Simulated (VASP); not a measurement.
Input of a VASP 6.6.1 run:

Contents of INCAR:

```
PREC = Accurate
ENCUT = 520
EDIFF = 1E-7
ISMEAR = 0
SIGMA = 0.014
LREAL = F
LASPH = T
NELM = 150
ALGO = Normal
ISIF = 2
LWAVE = F
LCHARG = F
ISPIN = 2
MAGMOM = 0 0 4
LORBIT = 11
LMAXMIX = 4
GGA = PE
NBANDS = 28
```

The input KPOINTS:

```
regular mesh
0
Gamma
  11 11 4
```

Contents of POSCAR:

```
MnPt2
1.0
    2.8584044518      0.0000000000      0.0000000000
   -1.4292022259      2.4754508696      0.0000000000
    0.0000000000      0.0000000000      6.5325040000
Pt Mn
2 1
Direct
    0.6666666667      0.3333333333      0.3162060000
    0.3333333333      0.6666666667      0.6837940000
    0.0000000000      0.0000000000      0.0000000000
```

Potentials or basis: VASP PAW PBE potentials, release 64 (Pt, Mn_pv).

The run is started by

```bash
$ cat potpaw_PBE.64/Pt/POTCAR potpaw_PBE.64/Mn_pv/POTCAR > POTCAR
$ mpirun -np 1 vasp_std > vasp.out
```

(1) Estimate the site moments.

(2) What does it give for the largest force?

## Answers

(1) Pt +0.33; Mn +3.79 μB.

(2) 0.039 eV/Å.

The PBE single point behind this (3 atoms in its input) took 4.2 min of wall time on one MPI rank of virtual AMD Turin. The host was shared with other jobs.
